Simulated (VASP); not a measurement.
Wanted: the native input for a VASP 6.6.1 run.

| Quantity | Value |
| --- | --- |
| Task | single point |
| Functional | PBE |
| Potentials or basis | VASP PAW PBE potentials, release 64 (Al, Ti_sv) |
| Cutoff | 520 eV |
| k mesh | 3 × 3 × 3 |
| Occupations | fermi-dirac, width 0.15 eV |
| Spin | no spin polarisation |
| Dipole correction | no |
| Further INCAR settings | LREAL = Auto; ALGO = Normal; EDIFF = 1e-07; NBANDS = 72 |

The structure of TiAl30 (a cell with a defect) lies in POSCAR:

```
TiAl30
1.0
    8.1000000000      0.0000000000      0.0000000000
    0.0000000000      8.1000000000      0.0000000000
    0.0000000000      0.0000000000      8.1000000000
Al Ti
30 1
Direct
    0.5000619753     -0.0004791358     -0.0003455556
    0.7576009877      0.2494713580      0.0029153086
    0.7580239506      0.0034466667      0.2490475309
    0.0000618519      0.0005669136      0.0000153086
    0.2425216049      0.2494488889      0.0029375309
    0.5000135802      0.5016146914     -0.0072803704
    0.7490283951      0.7516044444     -0.0014858025
    0.2420996296      0.0034196296      0.2490695062
    0.5000543210      0.2431158025      0.2429470370
    0.7296895062      0.5021867901      0.2444850617
    0.5000834568     -0.0074477778      0.5011476543
    0.7292988889      0.2443953086      0.5022354321
    0.7485124691     -0.0014004938      0.7515748148
    0.0000559259      0.4950760494      0.0168677778
    0.2510659259      0.7515654321     -0.0014523457
    0.2703408642      0.5021202469      0.2445546914
    0.5000232099      0.7585759259      0.2529388889
    0.0000707407      0.0168911111      0.4951600000
    0.2708608642      0.2443518519      0.5022739506
    0.5000537037      0.5079218519      0.5077409877
    0.7611095062      0.7437637037      0.4999643210
    0.2516248148     -0.0014193827      0.7515907407
    0.5000801235      0.2533869136      0.7587259259
    0.7614969136      0.5002880247      0.7432585185
    0.0000520988      0.7417537037      0.2530534568
    0.2390138272      0.7437579012      0.4999932099
    0.0000677778      0.2528803704      0.7420866667
    0.2386138272      0.5002688889      0.7432802469
    0.5000591358      0.7495369136      0.7496303704
    0.0000637037      0.7522360494      0.7516280247
   -0.0000274074      0.4223634568      0.4233155556
```

The input as run:

INCAR

```
SYSTEM = TiAl30
PREC = Accurate ; ENCUT = 520
EDIFF = 1E-7 ; ISMEAR = -1
SIGMA = 0.15 ; LREAL = Auto
LASPH = .True. ; NELM = 80
ALGO = Normal ; ISIF = 2
LWAVE = .False. ; LCHARG = .True.
GGA = PE ; LELF = .True.
LVHAR = .True. ; NBANDS = 72
```

KPOINTS

```
regular mesh
0
Gamma
  3 3 3
  0 0 0
```

Potentials or basis: VASP PAW PBE potentials, release 64 (Al, Ti_sv).

The run is started by

```console
$ cat potpaw_PBE.64/Al/POTCAR potpaw_PBE.64/Ti_sv/POTCAR > POTCAR
$ mpirun -np 1 vasp_std > vasp.out
```

It gave:

```yaml
Pressure: -1.1 GPa
Largest_force: 0.931 eV/Å
Band_gap_on_the_k_mesh: zero (bands 51 and 52 overlap by 0.22 eV)
```

Wall time 11 min on 1 thread of AMD EPYC 9R45 96-Core Processor (Zen 5) (shared host), peak memory 0.63 GiB.
